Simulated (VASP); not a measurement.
A run of VASP 6.6.1 is set up as follows.

INCAR

```
PREC = Accurate ; ENCUT = 600
EDIFF = 1E-6 ; ISMEAR = 0
SIGMA = 0.02 ; LREAL = False
LASPH = True ; NELM = 120
ALGO = Normal ; ISIF = 2
LWAVE = False ; LCHARG = True
LELF = True ; LVHAR = True
NBANDS = 28 ; GGA_COMPAT = False
```

KPOINTS

```
Automatic mesh
0
Gamma
  8 8 8
```

POSCAR

```
SrTiO3
1.0
    3.8547969405      0.0000000000      0.0000000000
    0.0000000000      3.8547969405      0.0000000000
    0.0000000000      0.0000000000      3.8547969405
Sr Ti O
1 1 3
Direct
    0.0000000000      0.0000000000      0.0000000000
    0.5000000000      0.5000000000      0.5000000000
    0.5000000000      0.5000000000      0.0000000000
    0.0000000000      0.5000000000      0.5000000000
    0.5000000000      0.0000000000      0.5000000000
```

Potentials or basis: VASP PAW LDA potentials, release 64 (Sr_sv, Ti_sv, O).

Run with:

```console
$ cat potpaw_LDA.64/Sr_sv/POTCAR potpaw_LDA.64/Ti_sv/POTCAR potpaw_LDA.64/O/POTCAR > POTCAR
$ mpirun -np 1 vasp_std > vasp.out
```

Problem. What does it give for the pressure?

Solution. 0.8 GPa.

Problem. Estimate the band gap on the k mesh.

Solution. 1.82 eV (least direct gap 2.15 eV).

A k mesh can miss the band edges.

The LDA single point behind this (5 atoms in its input) took 54 s (wall time) on one MPI rank of Intel Xeon 8481C. The host was shared with other jobs.
